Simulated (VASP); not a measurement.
# In3B2H3 (Cmmm) in VASP: notebook, part 2 of 3

VASP 6.6.1. The steps go on from the part before.

### Step 3. Single point, PBE

This run uses another cell than the first one, of 13.79 Å³/atom.

INCAR reads:

```
PREC = Accurate
ENCUT = 500
EDIFF = 1E-6
ISMEAR = 0
SIGMA = 0.1
LREAL = False
LASPH = True
NELM = 120
ALGO = Normal
ISIF = 2
LWAVE = False
LCHARG = False
GGA = PE
NBANDS = 34
GGA_COMPAT = False
```

KPOINTS reads:

```
Automatic mesh
0
Gamma
  4 4 4
```

POSCAR reads:

```
In3B2H3
1.0
    2.6173671324     -2.9005803811      0.0000000000
    2.6173671324      2.9005803811      0.0000000000
    0.0000000000      0.0000000000      7.2680285747
In B H
3 2 3
Direct
    0.0000000000      0.0000000000      0.7622020269
    0.0000000000      0.0000000000      0.2377979731
    0.5000000000      0.5000000000      0.0000000000
    0.6415913490      0.3584086510      0.5000000000
    0.3584086510      0.6415913490      0.5000000000
    0.0000000000      0.5000000000      0.5000000000
    0.5000000000      0.0000000000      0.5000000000
    0.0000000000      0.0000000000      0.5000000000
```

Potentials or basis: VASP PAW PBE potentials, release 64 (In_d, B, H).

Launch:

```
> cat potpaw_PBE.64/In_d/POTCAR potpaw_PBE.64/B/POTCAR potpaw_PBE.64/H/POTCAR > POTCAR
> mpirun -np 1 vasp_std > vasp.out
```

OUTCAR:

```text
PREC = Accurate
   ENCUT = 500
   EDIFF = 1E-6
   ISMEAR = 0
   LREAL = False
   LASPH = True
   NELM = 120
   ISIF = 2
   GGA = PE

 ion  position               nearest neighbor table
   1  0.000  0.000  0.762-   8 1.91   5 2.82   4 2.82   3 3.14   3 3.14   3 3.38   3 3.38   2 3.46
                             2 3.81
   2  0.000  0.000  0.238-   8 1.91   5 2.82   4 2.82   3 3.14   3 3.14   3 3.38   3 3.38   1 3.46
                             1 3.81
   3  0.500  0.500  0.000-   1 3.14   2 3.14   1 3.14   2 3.14   1 3.38   2 3.38   1 3.38   2 3.38

   4  0.642  0.358  0.500-   6 1.45   7 1.45   5 1.64   2 2.82   1 2.82
   5  0.358  0.642  0.500-   6 1.45   7 1.45   4 1.64   2 2.82   1 2.82
   6  0.000  0.500  0.500-   4 1.45   5 1.45
   7  0.500  0.000  0.500-   4 1.45   5 1.45
   8  0.000  0.000  0.500-   1 1.91   2 1.91

  LATTYP: Found a base centered orthorhombic cell.
 ALAT       =     5.2347342648
 B/A-ratio  =     1.1082053966
 C/A-ratio  =     1.3884235965

  Lattice vectors:

 A1 = (   2.6173671324,  -2.9005803811,   0.0000000000)
 A2 = (   2.6173671324,   2.9005803811,   0.0000000000)
 A3 = (   0.0000000000,   0.0000000000,   7.2680285747)

Analysis of symmetry for initial positions (statically):
=====================================================================
 Subroutine PRICEL returns:
 Original cell was already a primitive cell.

 Routine SETGRP: Setting up the symmetry group for a
 base centered orthorhombic supercell.

 Subroutine GETGRP returns: Found  8 space group operations
 (whereof  8 operations were pure point group operations)
 out of a pool of  8 trial point group operations.

The static configuration has the point symmetry D_2h.

Analysis of symmetry for dynamics (positions and initial velocities):
=====================================================================
 Subroutine PRICEL returns:
 Original cell was already a primitive cell.

 Routine SETGRP: Setting up the symmetry group for a
 base centered orthorhombic supercell.

 Subroutine GETGRP returns: Found  8 space group operations
 (whereof  8 operations were pure point group operations)
 out of a pool of  8 trial point group operations.

The dynamic configuration has the point symmetry D_2h.

 Subroutine INISYM returns: Found  8 space group operations
 (whereof  8 operations are pure point group operations),
 and found     1 'primitive' translations

----------------------------------------------------------------------------------------

                                     Primitive cell

  volume of cell :     110.3561

  direct lattice vectors                    reciprocal lattice vectors
     2.617367132 -2.900580381  0.000000000     0.191031665 -0.172379295  0.000000000
     2.617367132  2.900580381  0.000000000     0.191031665  0.172379295  0.000000000
     0.000000000  0.000000000  7.268028575     0.000000000  0.000000000  0.137588892

  length of vectors
     3.906914032  3.906914032  7.268028575     0.257308605  0.257308605  0.137588892

  position of ions in fractional coordinates (direct lattice)
     0.000000000  0.000000000  0.762202027
     0.000000000  0.000000000  0.237797973
[... 46 lines left out ...]
  0.000000  0.000000  0.000000      1.000000
  0.250000 -0.000000  0.000000      4.000000
  0.500000 -0.000000  0.000000      2.000000
  0.250000  0.250000  0.000000      2.000000
  0.500000  0.250000  0.000000      4.000000
 -0.250000  0.250000  0.000000      2.000000
[... 13 lines left out ...]
 -0.250000  0.250000  0.500000      2.000000
  0.500000  0.500000  0.500000      1.000000
   k-points           NKPTS =     21   k-points in BZ     NKDIM =     21   number of bands    NBANDS=     34
   number of dos      NEDOS =    301   number of ions     NIONS =      8
   total plane-waves  NPLWV =  42336
   dimension x,y,z NGX =    28 NGY =   28 NGZ =   54
   dimension x,y,z NGXF=    56 NGYF=   56 NGZF=  108
   ions per type =               3   2   3
   NGX,Y,Z   is equivalent  to a cutoff of  11.91, 11.91, 12.35 a.u.
   NGXF,Y,Z  is equivalent  to a cutoff of  23.83, 23.83, 24.70 a.u.
 SYSTEM =  unknown system
   PREC   = accura    normal or accurate (medium, high low for compatibility)
   ISTART =      0    job   : 0-new  1-cont  2-samecut
   ICHARG =      2    charge: 1-file 2-atom 10-const
   ISPIN  =      1    spin polarized calculation?
   LNONCOLLINEAR =      F non collinear calculations
   LSORBIT =      F    spin-orbit coupling
   LASPH  =      T    aspherical Exc in radial PAW
   ENCUT  =  500.0 eV  36.75 Ry    6.06 a.u.   7.12  7.12 13.25*2*pi/ulx,y,z
   NELM   =    120;   NELMIN=  2; NELMDL= -5     # of ELM steps
   EDIFF  = 0.1E-05   stopping-criterion for ELM
   LREAL  =      F    real-space projection
   EDIFFG = 0.1E-04   stopping-criterion for IOM
   NSW    =      0    number of steps for IOM
   IBRION =     -1    ionic relax: 0-MD 1-quasi-New 2-CG
   NFREE  =      0    steps in history (QN), initial steepest desc. (CG)
   ISIF   =      2    stress and relaxation
   ISYM   =      2    0-nonsym 1-usesym 2-fastsym
   POTIM  = 0.5000    time-step for ionic-motion
   TEBEG  =    0.0;   TEEND  =   0.0 temperature during run
   PSTRESS=    0.0 pullay stress
   NELECT =      48.0000    total number of electrons
   NUPDOWN=      -1.0000    fix difference up-down
   EMIN   =  10.00;   EMAX   =-10.00  energy-range for DOS
   EFERMI =   0.00;   METHOD = LEGACY
   ISMEAR =     0;   SIGMA  =   0.10  broadening in eV -4-tet -1-fermi 0-gaus
   EFERMI_NEDOS =   21; number of points for ismear=-14 and -15
   IALGO  =     38    algorithm
   IMIX   =      4    mixing-type and parameters
     AMIX     =   0.40;   BMIX     =  1.00
     AMIX_MAG =   1.60;   BMIX_MAG =  1.00
  volume/ion in A,a.u.               =      13.79        93.09
  Fermi-wavevector in a.u.,A,eV,Ry     =   1.240385  2.343988 20.933312  1.538555
  Thomas-Fermi vector in A             =   2.374828
   LORBIT       =      0    0 simple, 1 ext, 2 COOP (PROOUT), +10 PAW based schemes
   GGA     = PE    functional components
   LHFCALC =     F    Hartree Fock is set to
   AEXX    =    0.0000 exact exchange contribution
   IVDW    =     0    specifies the selected vdW correction
   LEPSILON=     F    determine dielectric tensor
   LRPA    =     F    only Hartree local field effects (RPA)
 non-spin polarized calculation
 Gauss-broadening in eV      SIGMA  =   0.10
  energy-cutoff  :      500.00
  volume of cell :      110.36
 maximum number of plane-waves:      2840
   NGX = 15   NGY = 15   NGZ = 27

 number of electron      47.9999992 magnetization

 Free energy of the ion-electron system (eV)
  ---------------------------------------------------
  ext. energy  EPLUGINS =         0.00000000
  ---------------------------------------------------
  free energy    TOTEN  =       -25.78217696 eV

  energy without entropy =      -25.76546404  energy(sigma->0) =      -25.77382050

 E-fermi :   5.9425     XC(G=0): -10.1694

 val. band max:        5.9224223982   @ k =   0.5000   0.5000   0.5000
 cond. band min:       5.9845596568   @ k =   0.5000   0.5000   0.5000
 fundamental gap:      0.0621372586
 Fermi energy:         5.9424895150

 k-point     1 :       0.0000    0.0000    0.0000
  band No.  band energies     occupation
      1      -8.7542      2.00000
      2      -8.6556      2.00000
      3      -8.6256      2.00000
      4      -8.6120      2.00000
      5      -8.4974      2.00000
      6      -8.4960      2.00000
[... 766 lines left out ...]
     33      11.8484      0.00000
     34      15.3215      0.00000

------------------------ aborting loop because EDIFF is reached ----------------------------------------

  FORCE on cell =-STRESS in cart. coord.  units (eV):
  Direction    XX          YY          ZZ          XY          YZ          ZX
  --------------------------------------------------------------------------------------
  -------------------------------------------------------------------------------------
  Total       -0.7780032      1.0747123      2.8762564      0.0000000      0.0000000      0.0000000
  in kB      -11.2952481     15.6029473     41.7582229      0.0000000      0.0000000      0.0000000
  external PRESSURE =      15.3553073 kB  Pullay stress =       0.0000000 kB

 VOLUME and BASIS-vectors are now :
 -----------------------------------------------------------------------------
  energy-cutoff  :      500.00
  volume of cell :      110.36
      direct lattice vectors                 reciprocal lattice vectors
     2.617367132 -2.900580381  0.000000000     0.191031665 -0.172379295  0.000000000
     2.617367132  2.900580381  0.000000000     0.191031665  0.172379295  0.000000000
     0.000000000  0.000000000  7.268028575     0.000000000  0.000000000  0.137588892

 POSITION                                       TOTAL-FORCE (eV/Angst)
 -----------------------------------------------------------------------------------
      0.00000      0.00000      5.53971        -0.000000      0.000000      0.479082
      0.00000      0.00000      1.72832         0.000000      0.000000     -0.479082
      2.61737      0.00000      0.00000        -0.000000     -0.000000      0.000000
      2.61737     -0.82139      3.63401        -0.000000      0.009633      0.000000
      2.61737      0.82139      3.63401        -0.000000     -0.009633      0.000000
      1.30868      1.45029      3.63401        -0.000000      0.000000      0.000000
      1.30868     -1.45029      3.63401        -0.000000      0.000000      0.000000
      0.00000      0.00000      3.63401        -0.000000      0.000000      0.000000
 -----------------------------------------------------------------------------------
    total drift:                                0.000000      0.000000      0.000000

  FREE ENERGIE OF THE ION-ELECTRON SYSTEM (eV)
  ---------------------------------------------------
  free  energy   TOTEN  =       -25.7821769628 eV

  energy  without entropy=      -25.7654640386  energy(sigma->0) =      -25.77382050
```

Run time: 70 s. Hardware: 1 thread of Intel Xeon (Emerald Rapids), shared host; peak memory 0.23 GiB.

Results:

* Free energy: -25.7822 eV
* Pressure: 1.5 GPa
* Largest force: 0.479 eV/Å
* Band gap on the k mesh: zero (bands 24 and 25 overlap by 1.44 eV)

Forces in eV/Å, atoms in the order of the input:
```
In   0.000  0.000  0.479
In   0.000  0.000 -0.479
In   0.000  0.000  0.000
B    0.000  0.010  0.000
B    0.000 -0.010  0.000
H    0.000  0.000  0.000
H    0.000  0.000  0.000
H    0.000  0.000  0.000
```

Stress tensor (GPa, compression positive):
```
-1.13  0.00  0.00
 0.00  1.56  0.00
 0.00  0.00  4.18
```

Levels at points of the mesh, in eV from the Fermi level:
| k point | band 21 | band 22 | band 23 | band 24 | band 25 | band 26 | band 27 | band 28 |
| --- | --- | --- | --- | --- | --- | --- | --- | --- |
| (0.00, 0.00, 0.00) | -2.59 | -0.49 | -0.46 | 0.11 | 1.64 | 2.03 | 2.61 | 2.79 |
| (0.50, 0.00, 0.00) | -3.99 | -3.28 | -2.57 | -0.24 | 1.39 | 2.13 | 3.26 | 4.03 |
| (0.50, 0.50, 0.00) | -2.54 | -1.99 | -1.96 | -1.48 | -1.11 | -1.05 | 0.71 | 2.90 |
| (0.00, 0.00, 0.50) | -3.32 | -2.53 | -0.28 | 0.07 | 1.41 | 1.42 | 1.48 | 4.94 |
| (0.50, 0.00, 0.50) | -3.24 | -1.14 | -0.78 | -0.77 | -0.44 | -0.15 | 1.53 | 3.71 |
| (0.50, 0.50, 0.50) | -2.97 | -2.84 | -1.96 | -0.02 | 0.04 | 1.62 | 1.68 | 2.12 |

Caveat: the k points lie up to 0.40 Å⁻¹ apart, too coarse for converged energies and pressures of a metal; spin-orbit coupling is left out, which moves the levels of the heavy elements.

(Continued in part 3 of 3.)

The gap in the log of VASP goes by the Fermi energy; the results here count the filled bands.